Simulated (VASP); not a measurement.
Wanted: the native input for a VASP 6.6.1 run.

```
Task                   : single point
Functional             : PBE
Potentials or basis    : VASP PAW PBE potentials, release 64 (C)
Cutoff                 : 600 eV
k mesh                 : 11 × 11 × 11
Occupations            : methfessel-paxton, width 0.05 eV
Spin                   : no spin polarisation
Dipole correction      : no
Further INCAR settings : ALGO = Normal; EDIFF = 1e-06; NBANDS = 11
```

The structure of C lies in POSCAR:

```
C
1.0
    0.0000000000      1.7833400000      1.7833400000
    1.7833400000      0.0000000000      1.7833400000
    1.7833400000      1.7833400000      0.0000000000
C
2
Direct
    0.5000000000      0.5000000000      0.5000000000
    0.7500000000      0.7500000000      0.7500000000
```

These files were run (other wordings do the same):

INCAR

```
PREC = Accurate ; ENCUT = 600
EDIFF = 1E-6 ; ISMEAR = 1
SIGMA = 0.05 ; LREAL = False
LASPH = True ; NELM = 120
ALGO = Normal ; ISIF = 2
LWAVE = False ; LCHARG = False
GGA = PE ; NBANDS = 11
GGA_COMPAT = False
```

KPOINTS

```
regular mesh
0
Gamma
  11 11 11
```

Potentials or basis: VASP PAW PBE potentials, release 64 (C).

The run is started by

```console
$ cat potpaw_PBE.64/C/POTCAR > POTCAR
$ mpirun -np 1 vasp_std > vasp.out
```

Results of the run:

```
Pressure               : 1.8 GPa
Band gap on the k mesh : 4.13 eV (least direct gap 5.59 eV)
```

Caveat: an odd mesh through Γ misses points on the zone boundary, where band edges can lie.

Wall time 4.1 s on 1 thread of Intel Xeon 8481C, with other jobs on the host, peak memory 0.12 GiB.
